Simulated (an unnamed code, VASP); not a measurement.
**One calculation of MnSb, two programs**

INCAR

```
  PREC = Accurate
  ENCUT = 520
  EDIFF = 1E-6
  ISMEAR = -1
  SIGMA = 0.1
  LREAL = False
  LASPH = True
  NELM = 150
  ALGO = Normal
  ISIF = 2
  LWAVE = False
  LCHARG = False
  ISPIN = 2
  MAGMOM = 3.4 3.4 0 0
  LORBIT = 11
  LMAXMIX = 4
  GGA = PS
  NBANDS = 30
```

The input KPOINTS:

```
regular mesh
0
Gamma
  9 9 5
```

Contents of POSCAR:

```
MnSb
1.0
    4.1500000000      0.0000000000      0.0000000000
   -2.0750000000      3.5940054257      0.0000000000
    0.0000000000      0.0000000000      5.7800000000
Mn Sb
2 2
Direct
    0.0000000000      0.0000000000      0.0000000000
    0.0000000000      0.0000000000      0.5000000000
    0.3333333333      0.6666666667      0.2500000000
    0.6666666667      0.3333333333      0.7500000000
```

Input for the unnamed code:

```yaml
crystal:
  lattice:
    - [4.15, 0.0, 0.0]
    - [-2.075, 3.5940054257, 0.0]
    - [0.0, 0.0, 5.78]
  atoms:
    - { symbol: Mn, position: [0.0, 0.0, 0.0], spin: 3.4 }
    - { symbol: Mn, position: [0.0, 0.0, 0.5], spin: 3.4 }
    - { symbol: Sb, position: [0.3333333333, 0.6666666667, 0.25] }
    - { symbol: Sb, position: [0.6666666667, 0.3333333333, 0.75] }
magnetization:
  spin_polarized: true
kpoints:
  mp_grid: { grid: [9, 9, 5] }
  band_path:
    path:
      - [0.0, 0.0, 0.0]
      - [0.5, 0.0, 0.0]
      - [0.3333333333, 0.3333333333, 0.0]
      - [0.0, 0.0, 0.0]
      - [0.0, 0.0, 0.5]
      - [0.5, 0.0, 0.5]
      - [0.3333333333, 0.3333333333, 0.5]
      - [0.0, 0.0, 0.5]
      - [0.5, 0.0, 0.5]
    npoints: 8
scf:
  occupations: { method: fermi_dirac, width: 0.1 }
  lower_state_search: "off"
hamiltonian:
  xc: pbesol
  pseudopotentials: { kind: paw }
output:
  eigenvalues: false
  eigenstates:
    nscf_kmesh: { grid: [9, 9, 5] }
    top_band: c53
    exchange_couplings: { magnetic: [{ species: Mn }] }
```

Alike in both runs: task single point; functional PBEsol; k mesh 9 × 9 × 5; occupations fermi-dirac, width 0.1 eV; collinear spin.

```csv
,VASP,unnamed code
version,VASP 6.6.1,unnamed code
potentials or method,"VASP PAW PBE potentials, release 64 (Mn_pv, Sb)","PAW with the unnamed code's default frozen-core files, scalar-relativistic"
plane-wave cutoff (eV),520,420
valence electrons in the cell,36,60
```

VASP gave:

| Quantity | Value |
| --- | --- |
| net moment per atom (μB) | 1.68 |
| size of the moment on the site where the two differ most (μB) | 3.38 |

Task: Estimate the unnamed code's values.

Result: net moment per atom (μB): 1.68; size of the moment on the site where the two differ most (μB): 3.42.

VASP's potentials were made for PBE, not for PBEsol. Site moments also hang on the region over which each program counts them. VASP's potentials hold 36 valence electrons a cell and the unnamed code's 60, so a difference there can come from the potentials and not from the codes.

Neither program's run includes spin-orbit coupling.

How long it took:

- unnamed code: 7.3 min of wall time on 2 threads of an Arm Neoverse V1, started by `dft run input.yaml --threads 2 --pin off --max-ram 6144MiB --backend cpu --events-out ev --progress --plain --runs-dir out`.

Each time is that of a single run on a shared host, so it is rough. A time includes anything else that the run computed. The unnamed code was a development build.
